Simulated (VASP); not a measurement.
# Hf3MoSeS (an interface model) in VASP: single point with PBEsol+D3(BJ)

Aim: the single point of Hf3MoSeS (an interface model) with PBEsol+D3(BJ).

Everything below comes from runs of VASP 6.6.1. Logs are shortened: lines on timing, memory, paths and dates and some standing lists are left out, and cuts for length are marked.

### Step 1. The cell of the first run

The cell holds layers of an interface, 6 atoms: a = 3.176 Å, b = 3.176 Å, c = 25.030 Å, α = 90.00°, β = 90.00°, γ = 120.00°.

### Step 2. Single point, PBEsol+D3(BJ)

INCAR

```
PREC = Accurate
ENCUT = 400
EDIFF = 1E-6
ISMEAR = 1
SIGMA = 0.1
LREAL = False
LASPH = True
NELM = 120
ALGO = Normal
ISIF = 2
LWAVE = False
LCHARG = False
LDIPOL = True
IDIPOL = 3
DIPOL = 0.5 0.5 0.492
GGA = PS
IVDW = 12
NBANDS = 37
GGA_COMPAT = False
NELMDL = -8
```

KPOINTS

```
regular mesh
0
Gamma
  8 8 1
```

POSCAR

```
Hf3MoSeS
1.0
    3.1756134566      0.0000000000      0.0000000000
   -1.5878067283      2.7501619260      0.0000000000
    0.0000000000      0.0000000000     25.0302564767
Hf S Mo Se
3 1 1 1
Direct
    0.6666666667      0.3333333333      0.2796615371
    0.3333333333      0.6666666667      0.3721726945
    0.6666666667      0.3333333333      0.4735694524
    0.3333333333      0.6666666667      0.5421987082
    0.6666666667      0.3333333333      0.6079587882
    0.3333333333      0.6666666667      0.6753477713
```

Potentials or basis: VASP PAW PBE potentials, release 64 (Hf_pv, S, Mo_sv, Se).

Run with:

```console
$ cat potpaw_PBE.64/Hf_pv/POTCAR potpaw_PBE.64/S/POTCAR potpaw_PBE.64/Mo_sv/POTCAR potpaw_PBE.64/Se/POTCAR > POTCAR
$ mpirun -np 1 vasp_std > vasp.out
```

OUTCAR:

```text
PREC = Accurate
   ENCUT = 400
   EDIFF = 1E-6
   ISMEAR = 1
   LREAL = False
   LASPH = True
   NELM = 120
   ISIF = 2
   GGA = PS
   IVDW = 12
   NELMDL = -8
 IVDW          = 12

 ion  position               nearest neighbor table
   1  0.667  0.333  0.280-   2 2.95   2 2.95   2 2.95
   2  0.333  0.667  0.372-   1 2.95   1 2.95   1 2.95   3 3.13   3 3.13   3 3.13
   3  0.667  0.333  0.474-   4 2.51   4 2.51   4 2.51   2 3.13   2 3.13   2 3.13   5 3.36
   4  0.333  0.667  0.542-   5 2.46   5 2.46   5 2.46   3 2.51   3 2.51   3 2.51
   5  0.667  0.333  0.608-   4 2.46   4 2.46   4 2.46   6 2.49   6 2.49   6 2.49   3 3.36
   6  0.333  0.667  0.675-   5 2.49   5 2.49   5 2.49

  LATTYP: Found a hexagonal cell.
 ALAT       =     3.1756134566
 C/A-ratio  =     7.8820224246

  Lattice vectors:

 A1 = (   3.1756134566,   0.0000000000,   0.0000000000)
 A2 = (  -1.5878067283,   2.7501619260,   0.0000000000)
 A3 = (   0.0000000000,   0.0000000000,  25.0302564767)

Analysis of symmetry for initial positions (statically):
=====================================================================
 Subroutine PRICEL returns:
 Original cell was already a primitive cell.

 Routine SETGRP: Setting up the symmetry group for a
 hexagonal supercell.

 Subroutine GETGRP returns: Found  6 space group operations
 (whereof  6 operations were pure point group operations)
 out of a pool of 24 trial point group operations.

The static configuration has the point symmetry C_3v.

Analysis of symmetry for dynamics (positions and initial velocities):
=====================================================================
 Subroutine PRICEL returns:
 Original cell was already a primitive cell.

 Routine SETGRP: Setting up the symmetry group for a
 hexagonal supercell.

 Subroutine GETGRP returns: Found  6 space group operations
 (whereof  6 operations were pure point group operations)
 out of a pool of 24 trial point group operations.

The dynamic configuration has the point symmetry C_3v.

 Subroutine INISYM returns: Found  6 space group operations
 (whereof  6 operations are pure point group operations),
 and found     1 'primitive' translations

----------------------------------------------------------------------------------------

                                     Primitive cell

  volume of cell :     218.6005

  direct lattice vectors                    reciprocal lattice vectors
     3.175613457  0.000000000  0.000000000     0.314899787  0.181807477  0.000000000
    -1.587806728  2.750161926  0.000000000     0.000000000  0.363614953  0.000000000
     0.000000000  0.000000000 25.030256477     0.000000000  0.000000000  0.039951648

  length of vectors
     3.175613457  3.175613457 25.030256477     0.363614953  0.363614953  0.039951648

  position of ions in fractional coordinates (direct lattice)
     0.666666667  0.333333333  0.279661537
     0.333333333  0.666666667  0.372172695
     0.666666667  0.333333333  0.473569452
     0.333333333  0.666666667  0.542198708
     0.666666667  0.333333333  0.607958788
     0.333333333  0.666666667  0.675347771

  ion indices of the primitive-cell ions
   primitive index   ion index
                 1           1
                 2           2
                 3           3
                 4           4
                 5           5
                 6           6

----------------------------------------------------------------------------------------

 KPOINTS: regular mesh

Automatic generation of k-mesh.
 Grid dimensions read from file:
 generate k-points for:    8    8    1

 Generating k-lattice:

  Cartesian coordinates                     Fractional coordinates (reciprocal lattice)
     0.039362473  0.022725935  0.000000000     0.125000000 -0.000000000  0.000000000
     0.000000000  0.045451869  0.000000000     0.000000000  0.125000000  0.000000000
     0.000000000  0.000000000  0.039951648     0.000000000  0.000000000  1.000000000

  Length of vectors
     0.045451869  0.045451869  0.039951648

  Shift w.r.t. Gamma in fractional coordinates (k-lattice)
     0.000000000  0.000000000  0.000000000

 Subroutine IBZKPT returns following result:
 ===========================================

 Found     10 irreducible k-points:

 Following reciprocal coordinates:
            Coordinates               Weight
  0.000000  0.000000  0.000000      1.000000
  0.125000  0.000000  0.000000      6.000000
  0.250000  0.000000  0.000000      6.000000
  0.375000  0.000000  0.000000      6.000000
  0.500000  0.000000  0.000000      3.000000
  0.125000  0.125000  0.000000      6.000000
  0.250000  0.125000  0.000000     12.000000
  0.375000  0.125000  0.000000     12.000000
  0.250000  0.250000  0.000000      6.000000
  0.375000  0.250000  0.000000      6.000000
   k-points           NKPTS =     10   k-points in BZ     NKDIM =     10   number of bands    NBANDS=     37
   number of dos      NEDOS =    301   number of ions     NIONS =      6
   total plane-waves  NPLWV =  96768
   dimension x,y,z NGX =    24 NGY =   24 NGZ =  168
   dimension x,y,z NGXF=    48 NGYF=   48 NGZF=  336
   ions per type =               3   1   1   1
   NGX,Y,Z   is equivalent  to a cutoff of  12.56, 12.56, 11.16 a.u.
   NGXF,Y,Z  is equivalent  to a cutoff of  25.13, 25.13, 22.32 a.u.
 SYSTEM =  unknown system
   PREC   = accura    normal or accurate (medium, high low for compatibility)
   ISTART =      0    job   : 0-new  1-cont  2-samecut
   ICHARG =      2    charge: 1-file 2-atom 10-const
   ISPIN  =      1    spin polarized calculation?
   LNONCOLLINEAR =      F non collinear calculations
   LSORBIT =      F    spin-orbit coupling
   LASPH  =      T    aspherical Exc in radial PAW
   ENCUT  =  400.0 eV  29.40 Ry    5.42 a.u.   5.18  5.18 40.82*2*pi/ulx,y,z
   NELM   =    120;   NELMIN=  2; NELMDL= -8     # of ELM steps
   EDIFF  = 0.1E-05   stopping-criterion for ELM
   LREAL  =      F    real-space projection
   EDIFFG = 0.1E-04   stopping-criterion for IOM
   NSW    =      0    number of steps for IOM
   IBRION =     -1    ionic relax: 0-MD 1-quasi-New 2-CG
   NFREE  =      0    steps in history (QN), initial steepest desc. (CG)
   ISIF   =      2    stress and relaxation
   ISYM   =      2    0-nonsym 1-usesym 2-fastsym
   POTIM  = 0.5000    time-step for ionic-motion
   TEBEG  =    0.0;   TEEND  =   0.0 temperature during run
   PSTRESS=    0.0 pullay stress
   NELECT =      56.0000    total number of electrons
   NUPDOWN=      -1.0000    fix difference up-down
   EMIN   =  10.00;   EMAX   =-10.00  energy-range for DOS
   EFERMI =   0.00;   METHOD = LEGACY
   ISMEAR =     1;   SIGMA  =   0.10  broadening in eV -4-tet -1-fermi 0-gaus
   EFERMI_NEDOS =   21; number of points for ismear=-14 and -15
   IALGO  =     38    algorithm
   IMIX   =      4    mixing-type and parameters
     AMIX     =   0.40;   BMIX     =  1.00
     AMIX_MAG =   1.60;   BMIX_MAG =  1.00
  volume/ion in A,a.u.               =      36.43       245.86
  Fermi-wavevector in a.u.,A,eV,Ry     =   1.039730  1.964804 14.708412  1.081038
  Thomas-Fermi vector in A             =   2.174273
   LORBIT       =      0    0 simple, 1 ext, 2 COOP (PROOUT), +10 PAW based schemes
   GGA     = PS    functional components
   LHFCALC =     F    Hartree Fock is set to
   AEXX    =    0.0000 exact exchange contribution
   IVDW    =    12    specifies the selected vdW correction
   LEPSILON=     F    determine dielectric tensor
   LRPA    =     F    only Hartree local field effects (RPA)
 non-spin polarized calculation
 Methfessel and Paxton  Order N= 1 SIGMA  =   0.10
  energy-cutoff  :      400.00
  volume of cell :      218.60
 maximum number of plane-waves:      4006
 NGX is ok and might be reduce to    24
   NGX = 11   NGY = 11   NGZ = 81

 dipolmoment           0.000000      0.000000      0.000681 electrons x Angstroem

 number of electron      55.9999994 magnetization

 dipolmoment           0.000000      0.000000     -0.019664 electrons x Angstroem

 Free energy of the ion-electron system (eV)
  ---------------------------------------------------
  ext. energy  EPLUGINS =         0.00000000
  ---------------------------------------------------
  free energy    TOTEN  =       -53.31711201 eV

  energy without entropy =      -53.31522046  energy(sigma->0) =      -53.31648150

 E-fermi :   1.6059     XC(G=0):  -6.5733

 val. band max:        1.5673831761   @ k =   0.1250   0.0000   0.0000
 cond. band min:       1.6273844902   @ k =   0.3750   0.1250   0.0000
 fundamental gap:      0.0600013141
 Fermi energy:         1.6058629207

 k-point     1 :       0.0000    0.0000    0.0000
  band No.  band energies     occupation
      1     -60.1028      2.00000
      2     -34.4350      2.00000
      3     -34.0388      2.00000
      4     -34.0388      2.00000
      5     -29.3867      2.00000
      6     -29.0694      2.00000
[... 29 lines left out ...]
     36       3.4883     -0.00000
     37       3.8926      0.00000

 k-point     2 :       0.1250    0.0000    0.0000
  band No.  band energies     occupation
      1     -60.0970      2.00000
      2     -34.4234      2.00000
      3     -34.0965      2.00000
      4     -34.0519      2.00000
      5     -29.3599      2.00000
      6     -29.0599      2.00000
[... 29 lines left out ...]
     36       3.5592     -0.00000
     37       3.7374      0.00000

 k-point     3 :       0.2500    0.0000    0.0000
  band No.  band energies     occupation
      1     -60.0832      2.00000
      2     -34.3949      2.00000
      3     -34.2337      2.00000
      4     -34.0835      2.00000
      5     -29.3047      2.00000
      6     -29.1105      2.00000
[... 29 lines left out ...]
     36       4.0921      0.00000
     37       4.1259      0.00000
[... 201 lines left out ...]
 k-point     9 :       0.2500    0.2500    0.0000
  band No.  band energies     occupation
      1     -60.0635      2.00000
      2     -34.3545      2.00000
      3     -34.3517      2.00000
      4     -34.2012      2.00000
      5     -29.3055      2.00000
      6     -29.2215      2.00000
[... 29 lines left out ...]
     36       4.6267      0.00000
     37       5.1294      0.00000

 k-point    10 :       0.3750    0.2500    0.0000
  band No.  band energies     occupation
      1     -60.0594      2.00000
      2     -34.3560      2.00000
      3     -34.3460      2.00000
      4     -34.2457      2.00000
      5     -29.3030      2.00000
      6     -29.2224      2.00000
[... 29 lines left out ...]
     36       4.9181      0.00000
     37       5.6950      0.00000

------------------------ aborting loop because EDIFF is reached ----------------------------------------

 vacuum level on the upper side and lower side of the slab       (xc-potential included)        -0.204         0.193

 Edisp (eV)   -2.48389

 E8    (eV) :    -1.7779

  FORCE on cell =-STRESS in cart. coord.  units (eV):
  Direction    XX          YY          ZZ          XY          YZ          ZX
  --------------------------------------------------------------------------------------
  -------------------------------------------------------------------------------------
  Total      -0.64348    -0.64348    -0.17751     0.00000    -0.00000    -0.00000
  in kB      -4.71622    -4.71622    -1.30100     0.00000    -0.00000    -0.00000
  external pressure =       -3.58 kB  Pullay stress =        0.00 kB

 VOLUME and BASIS-vectors are now :
 -----------------------------------------------------------------------------
  energy-cutoff  :      400.00
  volume of cell :      218.60
      direct lattice vectors                 reciprocal lattice vectors
     3.175613457  0.000000000  0.000000000     0.314899787  0.181807477  0.000000000
    -1.587806728  2.750161926  0.000000000     0.000000000  0.363614953  0.000000000
     0.000000000  0.000000000 25.030256477     0.000000000  0.000000000  0.039951648

 POSITION                                       TOTAL-FORCE (eV/Angst)
 -----------------------------------------------------------------------------------
      1.58781      0.91672      7.00000         0.000000     -0.000000      0.044106
     -0.00000      1.83344      9.31558        -0.000000     -0.000000     -0.034563
      1.58781      0.91672     11.85356        -0.000000     -0.000000      0.008872
     -0.00000      1.83344     13.57137         0.000000     -0.000000     -0.069406
      1.58781      0.91672     15.21736         0.000000      0.000000      0.003815
     -0.00000      1.83344     16.90413        -0.000000     -0.000000      0.047175
 -----------------------------------------------------------------------------------
    total drift:                               -0.000000      0.000000      0.000843

  FREE ENERGIE OF THE ION-ELECTRON SYSTEM (eV)
  ---------------------------------------------------
  free  energy   TOTEN  =       -55.8009987199 eV

  energy  without entropy=      -55.7991071690  energy(sigma->0) =      -55.80036820

 vacuum level on the upper side and lower side of the slab         5.727         6.131
```

It took 6.7 min on 1 thread of Intel Xeon 8481C, shared host; peak memory 0.35 GiB.

Results:

```yaml
Free_energy: -55.8010 eV
Largest_force: 0.069 eV/Å
Band_gap_on_the_k_mesh: zero (bands 28 and 29 overlap by 0.61 eV)
Dispersion_energy_per_atom: -0.414 eV
```

Forces in eV/Å, atoms in the order of the input:
```
Hf   0.000  0.000  0.044
Hf   0.000  0.000 -0.035
Hf   0.000  0.000  0.009
S    0.000  0.000 -0.069
Mo   0.000  0.000  0.004
Se   0.000  0.000  0.047
```

Levels at points of the mesh, in eV from the Fermi level:
| k point | band 26 | band 27 | band 28 | band 29 | band 30 | band 31 |
| --- | --- | --- | --- | --- | --- | --- |
| (0.00, 0.00, 0.00) | -0.36 | -0.36 | -0.04 | 0.65 | 1.01 | 1.01 |
| (0.50, 0.00, 0.00) | -1.54 | -0.95 | 0.33 | 0.94 | 1.16 | 1.32 |

Caveat: the PAW data sets were made with another functional, which shifts forces and pressure a little; spin-orbit coupling is left out, which moves the levels of the heavy elements.

The gap in the log of VASP goes by the Fermi energy; the results here count the filled bands.